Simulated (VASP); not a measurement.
CsSmF4, 6 atoms in the cell. It takes space group P4/mmm (No. 123, tetragonal). Conventional cell: a = 3.997 Å, b = 3.997 Å, c = 7.056 Å, α = 90.00°, β = 90.00°, γ = 90.00°. Within 4.0 Å of Cs (site symmetry 4/mmm) lie 8 F at 3.00 Å and 4 Cs at 4.00 Å. Sm (site symmetry 4/mmm) has 8 F at 2.38 Å within 3.1 Å. F (site symmetry 2mm) has 2 Sm at 2.38 Å and 5 F at 2.58 to 2.83 Å and 2 Cs at 3.00 Å within 3.1 Å. 

| Item | Value |
| --- | --- |
| Program | VASP 6.6.1 |
| Task | relaxation of cell and atoms |
| Functional | PBE |
| Potentials or basis | VASP PAW PBE potentials, release 64 (Cs_sv, Sm_3, F), 4f in core |
| Cutoff | 600 eV |
| k mesh | 6 × 6 × 4 |
| Occupations | gaussian, width 0.01 eV |
| Spin | no spin polarisation |
| Dipole correction | no |
| Further INCAR settings | ALGO = Normal; EDIFF = 1e-07; IBRION = 2; EDIFFG = -0.001; NSW = 80; ISIF = 3 |

Potentials or basis: VASP PAW PBE potentials, release 64 (Cs_sv, Sm_3, F), 4f in core.

The run is started by

```console
$ cat potpaw_PBE.64/Cs_sv/POTCAR potpaw_PBE.64/Sm_3/POTCAR potpaw_PBE.64/F/POTCAR > POTCAR
$ mpirun -np 1 vasp_std > vasp.out
```

Hardware: 1 thread of AMD EPYC 9R45 (Zen 5), on a shared host.

Q: How long does it take, and how much memory?

A: Wall time 4.3 min on 1 thread of AMD EPYC 9R45 (Zen 5), on a shared host, peak memory 0.27 GiB. Counts: scf iterations 69, k points 30, ion steps 9.
